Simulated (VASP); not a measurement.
# SbC (Fm-3m) in VASP: single point with PBE

Aim: the single point of SbC with PBE.

Everything below comes from runs of VASP 6.6.1. Logs are shortened: lines on timing, memory, paths and dates and some standing lists are left out, and cuts for length are marked.

## 1. The cell of the first run

The structure is cubic, space group Fm-3m (No. 225). Conventional cell: a = 5.574 Å, b = 5.574 Å, c = 5.574 Å, α = 90.00°, β = 90.00°, γ = 90.00°. Sb (site symmetry m-3m) has 6 C at 2.79 Å within 3.7 Å. C (site symmetry m-3m) has 6 Sb at 2.79 Å within 3.7 Å.

## 2. Single point, PBE

File INCAR:

```
SYSTEM = SbC
  ALGO = Normal
  EDIFF = 1E-6
  ENCUT = 600
  GGA = PE
  GGA_COMPAT = .FALSE.
  ISIF = 2
  ISMEAR = 0
  LASPH = .TRUE.
  LCHARG = .FALSE.
  LREAL = .FALSE.
  LWAVE = .FALSE.
  NBANDS = 12
  NELM = 120
  PREC = Accurate
  SIGMA = 0.1
```

File KPOINTS:

```
k-points
0
G
  6 6 6
  0 0 0
```

File POSCAR:

```
SbC
1.0
    0.0000000000      2.7868433600      2.7868433600
    2.7868433600      0.0000000000      2.7868433600
    2.7868433600      2.7868433600      0.0000000000
Sb C
1 1
Direct
    0.0000000000      0.0000000000      0.0000000000
    0.5000000000      0.5000000000      0.5000000000
```

Potentials or basis: VASP PAW PBE potentials, release 64 (Sb, C).

Run with:

```sh
cat potpaw_PBE.64/Sb/POTCAR potpaw_PBE.64/C/POTCAR > POTCAR
mpirun -np 1 vasp_std > vasp.out
```

OUTCAR:

```text
SYSTEM = SbC
   EDIFF = 1E-6
   ENCUT = 600
   GGA = PE
   ISIF = 2
   ISMEAR = 0
   LASPH = .TRUE.
   LREAL = .FALSE.
   NELM = 120
   PREC = Accurate

 ion  position               nearest neighbor table
   1  0.000  0.000  0.000-   2 2.79   2 2.79   2 2.79   2 2.79   2 2.79   2 2.79
   2  0.500  0.500  0.500-   1 2.79   1 2.79   1 2.79   1 2.79   1 2.79   1 2.79

  LATTYP: Found a face centered cubic cell.
 ALAT       =     5.5736867200

  Lattice vectors:

 A1 = (   0.0000000000,   2.7868433600,   2.7868433600)
 A2 = (   2.7868433600,   0.0000000000,   2.7868433600)
 A3 = (   2.7868433600,   2.7868433600,   0.0000000000)

Analysis of symmetry for initial positions (statically):
=====================================================================
 Subroutine PRICEL returns:
 Original cell was already a primitive cell.

 Routine SETGRP: Setting up the symmetry group for a
 face centered cubic supercell.

 Subroutine GETGRP returns: Found 48 space group operations
 (whereof 48 operations were pure point group operations)
 out of a pool of 48 trial point group operations.

The static configuration has the point symmetry O_h .

Analysis of symmetry for dynamics (positions and initial velocities):
=====================================================================
 Subroutine PRICEL returns:
 Original cell was already a primitive cell.

 Routine SETGRP: Setting up the symmetry group for a
 face centered cubic supercell.

 Subroutine GETGRP returns: Found 48 space group operations
 (whereof 48 operations were pure point group operations)
 out of a pool of 48 trial point group operations.

The dynamic configuration has the point symmetry O_h .

 Subroutine INISYM returns: Found 48 space group operations
 (whereof 48 operations are pure point group operations),
 and found     1 'primitive' translations

----------------------------------------------------------------------------------------

                                     Primitive cell

  volume of cell :      43.2880

  direct lattice vectors                    reciprocal lattice vectors
     0.000000000  2.786843360  2.786843360    -0.179414461  0.179414461  0.179414461
     2.786843360  0.000000000  2.786843360     0.179414461 -0.179414461  0.179414461
     2.786843360  2.786843360  0.000000000     0.179414461  0.179414461 -0.179414461

  length of vectors
     3.941191676  3.941191676  3.941191676     0.310754962  0.310754962  0.310754962

  position of ions in fractional coordinates (direct lattice)
     0.000000000  0.000000000  0.000000000
     0.500000000  0.500000000  0.500000000

  ion indices of the primitive-cell ions
   primitive index   ion index
                 1           1
                 2           2

----------------------------------------------------------------------------------------

 KPOINTS: k-points

Automatic generation of k-mesh.
 Grid dimensions read from file:
 generate k-points for:    6    6    6

 Generating k-lattice:

  Cartesian coordinates                     Fractional coordinates (reciprocal lattice)
    -0.029902410  0.029902410  0.029902410     0.166666667  0.000000000  0.000000000
     0.029902410 -0.029902410  0.029902410     0.000000000  0.166666667  0.000000000
     0.029902410  0.029902410 -0.029902410     0.000000000  0.000000000  0.166666667

  Length of vectors
     0.051792494  0.051792494  0.051792494

  Shift w.r.t. Gamma in fractional coordinates (k-lattice)
     0.000000000  0.000000000  0.000000000

 Subroutine IBZKPT returns following result:
 ===========================================

 Found     16 irreducible k-points:

 Following reciprocal coordinates:
            Coordinates               Weight
  0.000000  0.000000  0.000000      1.000000
  0.166667  0.000000  0.000000      8.000000
  0.333333  0.000000  0.000000      8.000000
  0.500000  0.000000  0.000000      4.000000
  0.166667  0.166667  0.000000      6.000000
  0.333333  0.166667  0.000000     24.000000
[... 8 lines left out ...]
 -0.333333  0.333333  0.166667     24.000000
 -0.333333  0.500000  0.166667     12.000000
   k-points           NKPTS =     16   k-points in BZ     NKDIM =     16   number of bands    NBANDS=     12
   number of dos      NEDOS =    301   number of ions     NIONS =      2
   total plane-waves  NPLWV =  32768
   dimension x,y,z NGX =    32 NGY =   32 NGZ =   32
   dimension x,y,z NGXF=    64 NGYF=   64 NGZF=   64
   ions per type =               1   1
   NGX,Y,Z   is equivalent  to a cutoff of  13.50, 13.50, 13.50 a.u.
   NGXF,Y,Z  is equivalent  to a cutoff of  27.00, 27.00, 27.00 a.u.
 SYSTEM =  SbC
   PREC   = accura    normal or accurate (medium, high low for compatibility)
   ISTART =      0    job   : 0-new  1-cont  2-samecut
   ICHARG =      2    charge: 1-file 2-atom 10-const
   ISPIN  =      1    spin polarized calculation?
   LNONCOLLINEAR =      F non collinear calculations
   LSORBIT =      F    spin-orbit coupling
   LASPH  =      T    aspherical Exc in radial PAW
   ENCUT  =  600.0 eV  44.10 Ry    6.64 a.u.   7.87  7.87  7.87*2*pi/ulx,y,z
   NELM   =    120;   NELMIN=  2; NELMDL= -5     # of ELM steps
   EDIFF  = 0.1E-05   stopping-criterion for ELM
   LREAL  =      F    real-space projection
   EDIFFG = 0.1E-04   stopping-criterion for IOM
   NSW    =      0    number of steps for IOM
   IBRION =     -1    ionic relax: 0-MD 1-quasi-New 2-CG
   NFREE  =      0    steps in history (QN), initial steepest desc. (CG)
   ISIF   =      2    stress and relaxation
   ISYM   =      2    0-nonsym 1-usesym 2-fastsym
   POTIM  = 0.5000    time-step for ionic-motion
   TEBEG  =    0.0;   TEEND  =   0.0 temperature during run
   PSTRESS=    0.0 pullay stress
   NELECT =       9.0000    total number of electrons
   NUPDOWN=      -1.0000    fix difference up-down
   EMIN   =  10.00;   EMAX   =-10.00  energy-range for DOS
   EFERMI =   0.00;   METHOD = LEGACY
   ISMEAR =     0;   SIGMA  =   0.10  broadening in eV -4-tet -1-fermi 0-gaus
   EFERMI_NEDOS =   21; number of points for ismear=-14 and -15
   IALGO  =     38    algorithm
   IMIX   =      4    mixing-type and parameters
     AMIX     =   0.40;   BMIX     =  1.00
     AMIX_MAG =   1.60;   BMIX_MAG =  1.00
  volume/ion in A,a.u.               =      21.64       146.06
  Fermi-wavevector in a.u.,A,eV,Ry     =   0.969839  1.832731 12.797480  0.940588
  Thomas-Fermi vector in A             =   2.099925
   LORBIT       =      0    0 simple, 1 ext, 2 COOP (PROOUT), +10 PAW based schemes
   GGA     = PE    functional components
   LHFCALC =     F    Hartree Fock is set to
   AEXX    =    0.0000 exact exchange contribution
   IVDW    =     0    specifies the selected vdW correction
   LEPSILON=     F    determine dielectric tensor
   LRPA    =     F    only Hartree local field effects (RPA)
 non-spin polarized calculation
 Gauss-broadening in eV      SIGMA  =   0.10
  energy-cutoff  :      600.00
  volume of cell :       43.29
 maximum number of plane-waves:      1464
   NGX = 15   NGY = 15   NGZ = 15

 number of electron       9.0000000 magnetization

 Free energy of the ion-electron system (eV)
  ---------------------------------------------------
  ext. energy  EPLUGINS =         0.00000000
  ---------------------------------------------------
  free energy    TOTEN  =        -9.07291069 eV

  energy without entropy =       -9.06373857  energy(sigma->0) =       -9.06832463

 E-fermi :   4.8866     XC(G=0):  -9.6659

 val. band max:        4.8629981466   @ k =   0.5000   0.3333   0.1667
 cond. band min:       4.9749846265   @ k =   0.5000   0.0000   0.0000
 fundamental gap:      0.1119864798
 Fermi energy:         4.8866167772

 k-point     1 :       0.0000    0.0000    0.0000
  band No.  band energies     occupation
      1      -7.1138      2.00000
      2       0.7989      2.00000
      3       4.4277      2.00000
      4       4.4277      2.00000
      5       4.4277      2.00000
      6       9.5417      0.00000
      7       9.5417      0.00000
      8       9.5417      0.00000
      9      13.0017      0.00000
     10      13.0017      0.00000
     11      13.0017      0.00000
     12      15.0459      0.00000

 k-point     2 :       0.1667    0.0000    0.0000
  band No.  band energies     occupation
      1      -6.7672      2.00000
      2      -0.1653      2.00000
      3       4.4904      2.00000
      4       4.4904      2.00000
      5       4.8252      1.61527
      6       8.4728      0.00000
      7       8.6759      0.00000
      8       8.6759      0.00000
      9      12.5637      0.00000
     10      13.6517      0.00000
     11      13.6517      0.00000
     12      16.9906      0.00000

 k-point     3 :       0.3333    0.0000    0.0000
  band No.  band energies     occupation
      1      -5.7499      2.00000
      2      -2.1189      2.00000
      3       4.7265      1.97642
      4       4.7265      1.97642
      5       5.2826      0.00000
      6       7.1299      0.00000
      7       7.2838      0.00000
      8       7.2838      0.00000
      9      12.9859      0.00000
     10      15.2895      0.00000
     11      15.2895      0.00000
     12      18.1682      0.00000
[... 166 lines left out ...]
 k-point    15 :      -0.3333    0.3333    0.1667
  band No.  band energies     occupation
      1      -3.8251      2.00000
      2      -3.3520      2.00000
      3       1.8180      2.00000
      4       1.9985      2.00000
      5       5.6887      0.00000
      6       6.5947      0.00000
      7       9.4789      0.00000
      8       9.8436      0.00000
      9      13.7077      0.00000
     10      13.9787      0.00000
     11      18.1662      0.00000
     12      18.6857      0.00000

 k-point    16 :      -0.3333    0.5000    0.1667
  band No.  band energies     occupation
      1      -3.9375      2.00000
      2      -2.5965      2.00000
      3       0.7179      2.00000
      4       1.8255      2.00000
      5       4.4897      2.00000
      6       8.1472      0.00000
      7       9.8590      0.00000
      8      10.3545      0.00000
      9      11.9072      0.00000
     10      15.7562      0.00000
     11      18.0235      0.00000
     12      19.5554      0.00000

------------------------ aborting loop because EDIFF is reached ----------------------------------------

  FORCE on cell =-STRESS in cart. coord.  units (eV):
  Direction    XX          YY          ZZ          XY          YZ          ZX
  --------------------------------------------------------------------------------------
  -------------------------------------------------------------------------------------
  Total       -5.3501177     -5.3501177     -5.3501177      0.0000000      0.0000000      0.0000000
  in kB     -198.0187195   -198.0187195   -198.0187195      0.0000000      0.0000000      0.0000000
  external PRESSURE =    -198.0187195 kB  Pullay stress =       0.0000000 kB

 VOLUME and BASIS-vectors are now :
 -----------------------------------------------------------------------------
  energy-cutoff  :      600.00
  volume of cell :       43.29
      direct lattice vectors                 reciprocal lattice vectors
     0.000000000  2.786843360  2.786843360    -0.179414461  0.179414461  0.179414461
     2.786843360  0.000000000  2.786843360     0.179414461 -0.179414461  0.179414461
     2.786843360  2.786843360  0.000000000     0.179414461  0.179414461 -0.179414461

 POSITION                                       TOTAL-FORCE (eV/Angst)
 -----------------------------------------------------------------------------------
      0.00000      0.00000      0.00000        -0.000000      0.000000     -0.000000
      2.78684      2.78684      2.78684         0.000000     -0.000000      0.000000
 -----------------------------------------------------------------------------------
    total drift:                                0.000000     -0.000000      0.000000

  FREE ENERGIE OF THE ION-ELECTRON SYSTEM (eV)
  ---------------------------------------------------
  free  energy   TOTEN  =        -9.0729106861 eV

  energy  without entropy=       -9.0637385662  energy(sigma->0) =       -9.06832463
```

Wall time 20 s (1 thread of Intel Xeon 8259CL, shared host); peak memory 0.18 GiB.

Results:

- Free energy: -9.0729 eV
- Pressure: -19.8 GPa

Caveat: spin-orbit coupling is left out, which moves the levels of the heavy elements.
